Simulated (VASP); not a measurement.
# GaSb in VASP: a series of runs, part 2 of 2

VASP 6.6.1. Earlier steps stand in the parts before.

### 3 Single point, PBE+D3(BJ) (layers slid over each other, then relaxed in part)

Contents of INCAR:

```
SYSTEM = GaSb
ALGO = Normal ; DIPOL = 0.5 0.5 0.351
EDIFF = 1E-6 ; ENCUT = 400
GGA = PE ; GGA_COMPAT = .False.
IDIPOL = 3 ; ISIF = 2
ISMEAR = 0 ; IVDW = 12
LASPH = .True. ; LCHARG = .True.
LDIPOL = .True. ; LELF = .True.
LREAL = .False. ; LVACPOTAV = .True.
LVHAR = .True. ; LWAVE = .False.
NBANDS = 26 ; NELM = 120
NELMDL = -8 ; PREC = Accurate
SIGMA = 0.05
```

Contents of KPOINTS:

```
k-points
0
Gamma
  6 6 1
  0 0 0
```

Contents of POSCAR:

```
GaSb
1.0
    4.3491655058      0.0000000000      0.0000000000
   -2.1745827529      3.7664878133      0.0000000000
    0.0000000000      0.0000000000     18.9102907523
Ga Sb
2 2
Direct
    0.3333333333      0.6666666667      0.2848659578
    1.0000000000      0.5000000000      0.4619986330
    0.6666666667      0.3333333334      0.2379656695
    0.6666666667      0.8333333334      0.4179990085
```

Potentials or basis: VASP PAW PBE potentials, release 64 (Ga_d, Sb).

Started as:

```
$ cat potpaw_PBE.64/Ga_d/POTCAR potpaw_PBE.64/Sb/POTCAR > POTCAR
$ mpirun -np 1 vasp_std > vasp.out
```

OUTCAR:

```text
SYSTEM = GaSb
   EDIFF = 1E-6
   ENCUT = 400
   GGA = PE
   ISIF = 2
   ISMEAR = 0
   IVDW = 12
   LASPH = .True.
   LREAL = .False.
   NELM = 120
   NELMDL = -8
   PREC = Accurate
 IVDW          = 12

 ion  position               nearest neighbor table
   1  0.333  0.667  0.285-   3 2.66   3 2.66   3 2.66   4 2.81
   2  0.000  0.500  0.462-   4 2.65   4 2.65   4 2.65
   3  0.667  0.333  0.238-   1 2.66   1 2.66   1 2.66
   4  0.667  0.833  0.418-   2 2.65   2 2.65   2 2.65   1 2.81

  LATTYP: Found a hexagonal cell.
 ALAT       =     4.3491655058
 C/A-ratio  =     4.3480273922

  Lattice vectors:

 A1 = (   4.3491655058,   0.0000000000,   0.0000000000)
 A2 = (  -2.1745827529,   3.7664878133,   0.0000000000)
 A3 = (   0.0000000000,   0.0000000000,  18.9102907523)

Analysis of symmetry for initial positions (statically):
=====================================================================
 Subroutine PRICEL returns:
 Original cell was already a primitive cell.

 Routine SETGRP: Setting up the symmetry group for a
 hexagonal supercell.

 Subroutine GETGRP returns: Found  2 space group operations
 (whereof  2 operations were pure point group operations)
[... 161 lines left out ...]
 cond. band min:      -1.0217969713   @ k =   0.5000   0.0000   0.0000
 fundamental gap:      0.0311964351
 Fermi energy:        -1.0424888047

 k-point     1 :       0.0000    0.0000    0.0000
  band No.  band energies     occupation
      1     -16.1404      2.00000
      2     -16.1059      2.00000
      3     -16.1030      2.00000
      4     -16.0576      2.00000
      5     -16.0455      2.00000
      6     -15.7565      2.00000
[... 366 lines left out ...]
     25       4.6821      0.00000
     26       5.0198      0.00000

------------------------ aborting loop because EDIFF is reached ----------------------------------------

 Edisp (eV)   -0.91660

 E8    (eV) :    -0.4495

  FORCE on cell =-STRESS in cart. coord.  units (eV):
  Direction    XX          YY          ZZ          XY          YZ          ZX
  --------------------------------------------------------------------------------------
  -------------------------------------------------------------------------------------
  Total      -0.61575    -0.08435    -0.09887    -0.46020     0.04788     0.08293
  in kB      -3.18472    -0.43625    -0.51139    -2.38024     0.24764     0.42893
  external pressure =       -1.38 kB  Pullay stress =        0.00 kB

 VOLUME and BASIS-vectors are now :
 -----------------------------------------------------------------------------
  energy-cutoff  :      400.00
  volume of cell :      309.77
      direct lattice vectors                 reciprocal lattice vectors
     4.349165506  0.000000000  0.000000000     0.229929167  0.132749666  0.000000000
    -2.174582753  3.766487813  0.000000000     0.000000000  0.265499332  0.000000000
     0.000000000  0.000000000 18.910290752     0.000000000  0.000000000  0.052881260

 POSITION                                       TOTAL-FORCE (eV/Angst)
 -----------------------------------------------------------------------------------
     -0.00000      2.51099      5.38690        -0.016620     -0.009596      0.007739
     -1.08729      1.88324      8.73653         0.067343      0.038880      0.015494
      2.17458      1.25550      4.50000         0.004305      0.002485     -0.011298
      1.08729      3.13874      7.90448        -0.055028     -0.031770     -0.011935
 -----------------------------------------------------------------------------------
    total drift:                                0.000098      0.000058     -0.001348

  FREE ENERGIE OF THE ION-ELECTRON SYSTEM (eV)
  ---------------------------------------------------
  free  energy   TOTEN  =       -14.2374747810 eV

  energy  without entropy=      -14.2355902290  energy(sigma->0) =      -14.23653250

 vacuum level on the upper side and lower side of the slab         2.957         3.814
```

OSZICAR:

```text
N       E                     dE             d eps       ncg     rms          rms(c)
DAV:   1     0.186000751344E+03    0.18600E+03   -0.13605E+04   748   0.103E+03
DAV:   2     0.308575674602E+01   -0.18291E+03   -0.17783E+03   802   0.242E+02
DAV:   3    -0.129569917335E+02   -0.16043E+02   -0.15923E+02   870   0.821E+01
[... 17 lines left out ...]
DAV:  21    -0.133208259132E+02   -0.75663E-04   -0.60818E-06   670   0.651E-03    0.139E-03
DAV:  22    -0.133208594201E+02   -0.33507E-04   -0.19735E-06   656   0.314E-03    0.113E-03
DAV:  23    -0.133208725148E+02   -0.13095E-04   -0.94684E-07   568   0.291E-03    0.317E-04
DAV:  24    -0.133208744838E+02   -0.19690E-05   -0.90509E-08   582   0.126E-03    0.242E-04
DAV:  25    -0.133208754345E+02   -0.95071E-06   -0.50111E-08   542   0.742E-04
   1 F= -.14237475E+02 E0= -.14236533E+02  d E =-.188455E-02
```

stdout:

```text
POSCAR found type information on POSCAR GaSb
 POSCAR found :  2 types and       4 ions
 scaLAPACK will be used
 LDA part: xc-table for (Slater+PW92), standard interpolation
 POSCAR, INCAR and KPOINTS ok, starting setup
 FFT: planning ... GRIDC
 FFT: planning ... GRID_SOFT
 FFT: planning ... GRID
 WAVECAR not read
 entering main loop
 -----------------------------------------------------------------------------
|                                                                             |
|           W    W    AA    RRRRR   N    N  II  N    N   GGGG   !!!           |
|           W    W   A  A   R    R  NN   N  II  NN   N  G    G  !!!           |
|           W    W  A    A  R    R  N N  N  II  N N  N  G       !!!           |
|           W WW W  AAAAAA  RRRRR   N  N N  II  N  N N  G  GGG   !            |
|           WW  WW  A    A  R   R   N   NN  II  N   NN  G    G                |
|           W    W  A    A  R    R  N    N  II  N    N   GGGG   !!!           |
|                                                                             |
|     Did not find any points to average over, which means that no vacuum     |
|     field-free region was found. Please increase the size of  your cell     |
|     in the dimension of the dipole correction to obtain accurate            |
|     workfunction values.                                                    |
|                                                                             |
 -----------------------------------------------------------------------------
```

Run time: 2 min. Hardware: 1 thread of Intel Xeon (Emerald Rapids), shared host; peak memory 0.32 GiB.

Results:

```
Free energy                : -14.2375 eV
Largest force              : 0.079 eV/Å
Band gap on the k mesh     : 0.03 eV (least direct gap 0.28 eV)
Dispersion energy per atom : -0.229 eV
```

Forces in eV/Å, atoms in the order of the input:
```
Ga  -0.017 -0.010  0.008
Ga   0.067  0.039  0.015
Sb   0.004  0.002 -0.011
Sb  -0.055 -0.032 -0.012
```

Caveat: the cell differs from its parent crystal (layers slid over each other, then relaxed in part); semilocal functionals underestimate gaps, and a narrow one can read as zero; spin-orbit coupling is left out, which moves the levels of the heavy elements.

### 4 Single point, PBE+D3(BJ) (layers slid over each other, then relaxed in part)

Contents of INCAR:

```
SYSTEM = GaSb
PREC = Accurate
ENCUT = 400
EDIFF = 1E-6
ISMEAR = 0
SIGMA = 0.05
LREAL = .FALSE.
LASPH = .TRUE.
NELM = 120
ALGO = Normal
ISIF = 2
LWAVE = .FALSE.
LCHARG = .FALSE.
LDIPOL = .TRUE.
IDIPOL = 3
DIPOL = 0.5 0.5 0.350
GGA = PE
IVDW = 12
NBANDS = 26
GGA_COMPAT = .FALSE.
NELMDL = -8
```

Contents of KPOINTS:

```
Automatic mesh
0
G
  6 6 1
  0 0 0
```

Contents of POSCAR:

```
GaSb
1.0
    4.3491655058      0.0000000000      0.0000000000
   -2.1745827529      3.7664878133      0.0000000000
    0.0000000000      0.0000000000     18.9102907523
Ga Sb
2 2
Direct
    0.3333333334      0.6666666667      0.2843330058
    0.8333333334      0.6666666667      0.4633706962
    0.6666666667      0.3333333333      0.2379656695
    0.5000000000      1.0000000000      0.4149080007
```

Potentials or basis: VASP PAW PBE potentials, release 64 (Ga_d, Sb).

Started as:

```
$ cat potpaw_PBE.64/Ga_d/POTCAR potpaw_PBE.64/Sb/POTCAR > POTCAR
$ mpirun -np 1 vasp_std > vasp.out
```

OUTCAR:

```text
SYSTEM = GaSb
   PREC = Accurate
   ENCUT = 400
   EDIFF = 1E-6
   ISMEAR = 0
   LREAL = .FALSE.
   LASPH = .TRUE.
   NELM = 120
   ISIF = 2
   GGA = PE
   IVDW = 12
   NELMDL = -8
 IVDW          = 12

 ion  position               nearest neighbor table
   1  0.333  0.667  0.284-   3 2.66   3 2.66   3 2.66   4 2.77
   2  0.833  0.667  0.463-   4 2.67   4 2.67   4 2.67
   3  0.667  0.333  0.238-   1 2.66   1 2.66   1 2.66   4 3.57
   4  0.500  0.000  0.415-   2 2.67   2 2.67   2 2.67   1 2.77   3 3.57

  LATTYP: Found a hexagonal cell.
 ALAT       =     4.3491655058
 C/A-ratio  =     4.3480273922

  Lattice vectors:

 A1 = (   4.3491655058,   0.0000000000,   0.0000000000)
 A2 = (  -2.1745827529,   3.7664878133,   0.0000000000)
 A3 = (   0.0000000000,   0.0000000000,  18.9102907523)

Analysis of symmetry for initial positions (statically):
=====================================================================
 Subroutine PRICEL returns:
 Original cell was already a primitive cell.

 Routine SETGRP: Setting up the symmetry group for a
 hexagonal supercell.

 Subroutine GETGRP returns: Found  2 space group operations
 (whereof  2 operations were pure point group operations)
 out of a pool of 24 trial point group operations.

The static configuration has the point symmetry C_1h.

Analysis of symmetry for dynamics (positions and initial velocities):
=====================================================================
 Subroutine PRICEL returns:
 Original cell was already a primitive cell.

 Routine SETGRP: Setting up the symmetry group for a
 hexagonal supercell.

 Subroutine GETGRP returns: Found  2 space group operations
 (whereof  2 operations were pure point group operations)
 out of a pool of 24 trial point group operations.

The dynamic configuration has the point symmetry C_1h.

 Subroutine INISYM returns: Found  2 space group operations
 (whereof  2 operations are pure point group operations),
 and found     1 'primitive' translations

----------------------------------------------------------------------------------------

[... 113 lines left out ...]
   LEPSILON=     F    determine dielectric tensor
   LRPA    =     F    only Hartree local field effects (RPA)
 non-spin polarized calculation
 Gauss-broadening in eV      SIGMA  =   0.05
  energy-cutoff  :      400.00
  volume of cell :      309.77
 maximum number of plane-waves:      5661
   NGX = 15   NGY = 15   NGZ = 61

 dipolmoment           0.000000      0.000000      0.013230 electrons x Angstroem

 number of electron      35.9999985 magnetization

 dipolmoment           0.000000      0.000000     -0.057176 electrons x Angstroem

 Free energy of the ion-electron system (eV)
  ---------------------------------------------------
  ext. energy  EPLUGINS =         0.00000000
  ---------------------------------------------------
  free energy    TOTEN  =       -13.25250192 eV

  energy without entropy =      -13.24897173  energy(sigma->0) =      -13.25073683

 E-fermi :  -0.9828     XC(G=0):  -4.0763

 val. band max:       -1.0152129840   @ k =   0.5000   0.3333   0.0000
 cond. band min:      -0.9701353703   @ k =   0.5000   0.0000   0.0000
 fundamental gap:      0.0450776137
 Fermi energy:        -0.9828331706

 k-point     1 :       0.0000    0.0000    0.0000
  band No.  band energies     occupation
      1     -15.9968      2.00000
      2     -15.9731      2.00000
      3     -15.9605      2.00000
      4     -15.9168      2.00000
      5     -15.9117      2.00000
      6     -15.8085      2.00000
[... 366 lines left out ...]
     25       4.6668      0.00000
     26       5.0790      0.00000

------------------------ aborting loop because EDIFF is reached ----------------------------------------

 vacuum level on the upper side and lower side of the slab       (xc-potential included)        -0.391         0.179

 Edisp (eV)   -0.91736

 E8    (eV) :    -0.4495

  FORCE on cell =-STRESS in cart. coord.  units (eV):
  Direction    XX          YY          ZZ          XY          YZ          ZX
  --------------------------------------------------------------------------------------
  -------------------------------------------------------------------------------------
  Total      -0.64809     0.45081    -0.09511     0.00000    -0.17808     0.00000
  in kB      -3.35201     2.33165    -0.49190     0.00000    -0.92107     0.00000
  external pressure =       -0.50 kB  Pullay stress =        0.00 kB

 VOLUME and BASIS-vectors are now :
 -----------------------------------------------------------------------------
  energy-cutoff  :      400.00
  volume of cell :      309.77
      direct lattice vectors                 reciprocal lattice vectors
     4.349165506  0.000000000  0.000000000     0.229929167  0.132749666  0.000000000
    -2.174582753  3.766487813  0.000000000     0.000000000  0.265499332  0.000000000
     0.000000000  0.000000000 18.910290752     0.000000000  0.000000000  0.052881260

 POSITION                                       TOTAL-FORCE (eV/Angst)
 -----------------------------------------------------------------------------------
      0.00000      2.51099      5.37682        -0.000000     -0.213880      0.010796
      2.17458      2.51099      8.76247        -0.000000      0.320445      0.015356
      2.17458      1.25550      4.50000         0.000000      0.298565     -0.012643
      2.17458      0.00000      7.84603         0.000000     -0.405129     -0.013509
 -----------------------------------------------------------------------------------
    total drift:                                0.000000      0.000068     -0.004042

  FREE ENERGIE OF THE ION-ELECTRON SYSTEM (eV)
  ---------------------------------------------------
  free  energy   TOTEN  =       -14.1698579270 eV

  energy  without entropy=      -14.1663277400  energy(sigma->0) =      -14.16809283

 vacuum level on the upper side and lower side of the slab         3.052         3.638
```

OSZICAR:

```text
N       E                     dE             d eps       ncg     rms          rms(c)
DAV:   1     0.185860911330E+03    0.18586E+03   -0.13643E+04   740   0.104E+03
DAV:   2     0.390523186624E+01   -0.18196E+03   -0.17722E+03   780   0.244E+02
DAV:   3    -0.128093512305E+02   -0.16715E+02   -0.16532E+02   834   0.829E+01
[... 18 lines left out ...]
DAV:  22    -0.132524671470E+02   -0.44469E-04   -0.34543E-06   706   0.751E-03    0.165E-03
DAV:  23    -0.132524942730E+02   -0.27126E-04   -0.17184E-06   552   0.613E-03    0.132E-03
DAV:  24    -0.132524981656E+02   -0.38927E-05   -0.16777E-07   652   0.219E-03    0.818E-04
DAV:  25    -0.132525014012E+02   -0.32356E-05   -0.14055E-07   556   0.136E-03    0.389E-04
DAV:  26    -0.132525019205E+02   -0.51934E-06   -0.35383E-08   598   0.102E-03
   1 F= -.14169858E+02 E0= -.14168093E+02  d E =-.353019E-02
```

It took 2.2 min on 1 thread of Intel Xeon 8481C, shared host; peak memory 0.33 GiB.

What came out:

```yaml
Free_energy: -14.1699 eV
Largest_force: 0.405 eV/Å
Band_gap_on_the_k_mesh: 0.05 eV (least direct gap 0.19 eV)
Dispersion_energy_per_atom: -0.229 eV
```

Forces in eV/Å, atoms in the order of the input:
```
Ga   0.000 -0.214  0.011
Ga   0.000  0.320  0.015
Sb   0.000  0.299 -0.013
Sb   0.000 -0.405 -0.014
```

Levels at points of the mesh, in eV from the valence-band top:
| k point | band 16 | band 17 | band 18 | band 19 | band 20 | band 21 |
| --- | --- | --- | --- | --- | --- | --- |
| (0.00, 0.00, 0.00) | -0.61 | -0.34 | -0.20 | 0.72 | 0.95 | 1.96 |
| (0.50, 0.00, 0.00) | -1.98 | -1.54 | -0.43 | 0.05 | 1.33 | 1.82 |
| (0.00, 0.50, 0.00) | -2.14 | -1.60 | -1.23 | 0.83 | 1.28 | 1.87 |

Caveat: the cell differs from its parent crystal (layers slid over each other, then relaxed in part); semilocal functionals underestimate gaps, and a narrow one can read as zero; spin-orbit coupling is left out, which moves the levels of the heavy elements.

### 5 Overview

| cell | gap on the mesh (eV) | largest force (eV/Å) |
| --- | --- | --- |
| a = 4.349, b = 4.349, c = 18.910 Å, angles 90.0, 90.0, 120.0°, 4 atoms, atomic positions A | none | 0.34 |
| a = 4.349, b = 4.349, c = 18.910 Å, angles 90.0, 90.0, 120.0°, 4 atoms, atomic positions B | 0.03 | 0.08 |
| a = 4.349, b = 4.349, c = 18.910 Å, angles 90.0, 90.0, 120.0°, 4 atoms, atomic positions C | 0.05 | 0.41 |

Alike in all rows: task single point; level PBE+D3(BJ); potentials or basis VASP PAW PBE potentials, release 64 (Ga_d, Sb); no spin polarisation; k mesh 6 × 6 × 1; cutoff (eV) 400; smearing gaussian 0.05 eV.

Caveats: spin-orbit coupling is left out, which moves the levels of the heavy elements; semilocal functionals underestimate gaps, and a narrow one can read as zero (at least some runs).

Total energies depend on the potentials used, so only differences within one code and one set of settings carry meaning.

The gap in the log of VASP goes by the Fermi energy; the results here count the filled bands.